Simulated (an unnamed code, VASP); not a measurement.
# Hf in VASP and in the unnamed code

Contents of POSCAR:

```
Hf
1.0
    0.0000000000      2.2200000000      2.3199000000
    2.2200000000      0.0000000000      2.3199000000
    2.2200000000      2.2200000000      0.0000000000
Hf
1
Direct
    0.0000000000      0.0000000000      0.0000000000
```

The input INCAR.step1:

```
SYSTEM = Hf
  PREC = Accurate
  ENCUT = 520
  ISMEAR = 0
  SIGMA = 0.15
  LREAL = .False.
  LASPH = .True.
  NELM = 100
  NBANDS = 11
  GGA = PE
  ALGO = Normal
  EDIFF = 1E-4
  LWAVE = .True.
  LCHARG = .False.
```

INCAR.step2

```
SYSTEM = Hf
  PREC = Accurate
  ENCUT = 520
  EDIFF = 1E-7
  ISMEAR = 0
  SIGMA = 0.15
  LREAL = .False.
  LASPH = .True.
  NELM = 100
  ALGO = Normal
  ISIF = 2
  LWAVE = .False.
  LCHARG = .True.
  METAGGA = R2SCAN
  LMIXTAU = .True.
  LELF = .True.
  LVHAR = .True.
  NBANDS = 11
  ISTART = 1
```

Contents of KPOINTS:

```
regular mesh
0
Gamma
  18 18 18
  0 0 0
```

Input for the unnamed code:

```yaml
crystal:
  lattice:
    - [0.0, 2.22, 2.3199]
    - [2.22, 0.0, 2.3199]
    - [2.22, 2.22, 0.0]
  atoms:
    - { symbol: Hf, position: [0.0, 0.0, 0.0] }
basis:
  ecutwfc: 500
kpoints:
  mp_grid: { grid: [18, 18, 18] }
hamiltonian:
  xc: r2scan
scf:
  occupations: { method: gaussian, width: 0.15 }
output:
  forces: true
  stress: true
  eigenvalues: true
```

Change from the starting cell: strain +0.0450 x Voigt [0, 0, 1, 0, 0, 0], atoms carried along.

Alike in both runs: task single point; functional r2SCAN; k mesh 18 × 18 × 18; occupations gaussian, width 0.15 eV; no spin polarisation.

```csv
,VASP,unnamed code
version,VASP 6.6.1,unnamed code
potentials or method,"VASP PAW PBE potentials, release 64 (Hf_pv)","scalar-relativistic, plane waves, PAW"
plane-wave cutoff (eV),520,500
valence electrons in the cell,10,26
```

```csv
,VASP,unnamed code,unnamed code less VASP
gap on the k mesh at the Fermi level (eV),none,none,-
pressure (GPa),-2.4,-1.8,+0.52
"traceless stress, the component that is largest in VASP (GPa)",-1.69,-1.68,+0.009
```

VASP's potentials were made for PBE, not for r2SCAN. A gap of «none» marks a metal or a gap that the smearing closes. VASP's potentials hold 10 valence electrons a cell and the unnamed code's 26, so a difference there can come from the potentials and not from the codes.

Spin-orbit coupling is off throughout.

Time and hardware:

- unnamed code: 23 s of wall time on 1 thread of an Arm Neoverse V1, started by `dft run input.yaml --threads 1 --pin off --max-ram 2560MiB --backend cpu --events-out ev --progress --plain --runs-dir out`.

Each run was timed once on a host shared with other jobs, which can slow it. A run may also have computed things that aren't shown. The unnamed code was a development build. These times show the scale of the cost.
